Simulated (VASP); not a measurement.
Here is a VASP 6.6.1 calculation.

File INCAR:

```
  PREC = Accurate
  ENCUT = 520
  EDIFF = 1E-8
  ISMEAR = -1
  SIGMA = 0.15
  LREAL = False
  LASPH = True
  NELM = 60
  ALGO = Normal
  ISIF = 2
  LWAVE = False
  LCHARG = True
  GGA = PS
  IBRION = 8
  NSW = 1
```

File KPOINTS:

```
regular mesh
0
Gamma
  12 12 12
```

Contents of POSCAR:

```
TiAl3
1.0
    3.9173238526      0.0000000000      0.0000000000
    0.0000000000      3.9173238526      0.0000000000
    0.0000000000      0.0000000000      3.9173238526
Ti Al
1 3
Direct
    0.0000000000      0.0000000000      0.0000000000
    0.5000000000      0.5000000000      0.0000000000
    0.5000000000      0.0000000000      0.5000000000
    0.0000000000      0.5000000000      0.5000000000
```

Potentials or basis: VASP PAW PBE potentials, release 64 (Ti_sv, Al).

Command:

```bash
$ cat potpaw_PBE.64/Ti_sv/POTCAR potpaw_PBE.64/Al/POTCAR > POTCAR
$ mpirun -np 1 vasp_std > vasp.out
```

(1) Estimate the highest phonon frequency at Γ.

## Answers

(1) 368 cm⁻¹.

Caveat: the cell stands under pressure or tension, which shifts response properties.

Time and hardware: the PBEsol phonon run behind this took 9.3 min of wall time on one MPI rank of Intel Xeon 6975P-C (Granite Rapids). The host was shared with other jobs.
